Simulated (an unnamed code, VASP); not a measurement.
## One calculation of Al8H, two programs

The input INCAR:

```
SYSTEM = Al8H
ALGO = Normal
DIPOL = 0.5 0.5 0.291
EDIFF = 1E-6
ENCUT = 520
GGA = PE
IDIPOL = 3
ISIF = 2
ISMEAR = 0
LASPH = .True.
LCHARG = .False.
LDIPOL = .True.
LREAL = Auto
LWAVE = .False.
NBANDS = 40
NELM = 80
PREC = Accurate
SIGMA = 0.1
```

The input KPOINTS:

```
k-points
0
Gamma
  5 4 1
  0 0 0
```

Contents of POSCAR:

```
Al8H
1.0
    5.7135165837      0.0000000000      0.0000000000
    0.0000000000      8.0801326415      0.0000000000
    0.0000000000      0.0000000000     22.2432786975
Al H
16 2
Direct
    0.2500000000      0.2500000000      0.1798296040
    0.2500000000      0.7500000000      0.1798296040
    0.7500000000      0.2500000000      0.1798296040
    0.7500000000      0.7500000000      0.1798296040
    0.0000000000      0.0000000000      0.2440458181
    0.0000000000      0.5000000000      0.2440458181
    0.5000000000      0.0000000000      0.2440458181
    0.5000000000      0.5000000000      0.2440458181
    0.2500000000      0.2500000000      0.3102598702
    0.2500000000      0.7500000000      0.3102598702
    0.7500000000      0.2500000000      0.3102598702
    0.7500000000      0.7500000000      0.3102598702
    0.0000000000      0.0000000000      0.3705963860
    0.0000000000      0.5000000000      0.3705963860
    0.5000000000      0.0000000000      0.3705963860
    0.5000000000      0.5000000000      0.3705963860
    0.7500000000     -0.0568678783      0.4052135847
    0.7500000000      0.0568678783      0.4052135847
```

Input for the unnamed code:

```yaml
crystal:
  lattice:
    - [5.7135165837, 0.0, 0.0]
    - [0.0, 8.0801326415, 0.0]
    - [0.0, 0.0, 22.2432786975]
  atoms:
    - { symbol: Al, position: [0.25, 0.25, 0.179829604] }
    - { symbol: Al, position: [0.25, 0.75, 0.179829604] }
    - { symbol: Al, position: [0.75, 0.25, 0.179829604] }
    - { symbol: Al, position: [0.75, 0.75, 0.179829604] }
    - { symbol: Al, position: [0.0, 0.0, 0.2440458181] }
    - { symbol: Al, position: [0.0, 0.5, 0.2440458181] }
    - { symbol: Al, position: [0.5, 0.0, 0.2440458181] }
    - { symbol: Al, position: [0.5, 0.5, 0.2440458181] }
    - { symbol: Al, position: [0.25, 0.25, 0.3102598702] }
    - { symbol: Al, position: [0.25, 0.75, 0.3102598702] }
    - { symbol: Al, position: [0.75, 0.25, 0.3102598702] }
    - { symbol: Al, position: [0.75, 0.75, 0.3102598702] }
    - { symbol: Al, position: [0.0, 0.0, 0.370596386] }
    - { symbol: Al, position: [0.0, 0.5, 0.370596386] }
    - { symbol: Al, position: [0.5, 0.0, 0.370596386] }
    - { symbol: Al, position: [0.5, 0.5, 0.370596386] }
    - { symbol: H, position: [0.75, -0.0568678783, 0.4052135847] }
    - { symbol: H, position: [0.75, 0.0568678783, 0.4052135847] }
basis:
  ecutwfc: 420
kpoints:
  mp_grid: { grid: [5, 4, 1] }
hamiltonian:
  xc: pbe
  pseudopotentials: { kind: paw, paw: { folder: soft_1 } }
scf:
  occupations: { method: gaussian, width: 0.1 }
output:
  forces: true
  eigenvalues: true
efield:
  axis: 3
  dipole_correction: true
  ramp_width: 0.04
```

Alike in both runs: task single point; functional PBE; k mesh 5 × 4 × 1; occupations gaussian, width 0.1 eV; no spin polarisation.

```csv
,VASP,unnamed code
version,VASP 6.6.1,unnamed code
potentials or method,"VASP PAW PBE potentials, release 64 (Al, H)","scalar-relativistic, plane waves, PAW"
plane-wave cutoff (eV),520,420
valence electrons in the cell,50,50
```

The unnamed code gave:

```
gap on the k mesh at the Fermi level (eV) : none
rms of the force components (eV/Å)        : 0.741
```

Estimate VASP's values.

gap on the k mesh at the Fermi level (eV): none; rms of the force components (eV/Å): 0.740.

Atom by atom the forces differ by 0.002 eV/Å (rms over components). A gap of «none» marks a metal or a gap that the smearing closes.

Run times:

- unnamed code: 36 s of wall time on 1 thread of an Arm Neoverse V2, started by `dft run input.yaml --threads 1 --pin off --max-ram 3072MiB --backend cpu --events-out ev --progress --plain --runs-dir out`.

Each time is that of a single run on a shared host, so it is rough. A time includes anything else that the run computed. The unnamed code was a development build. These times show the scale of the cost.
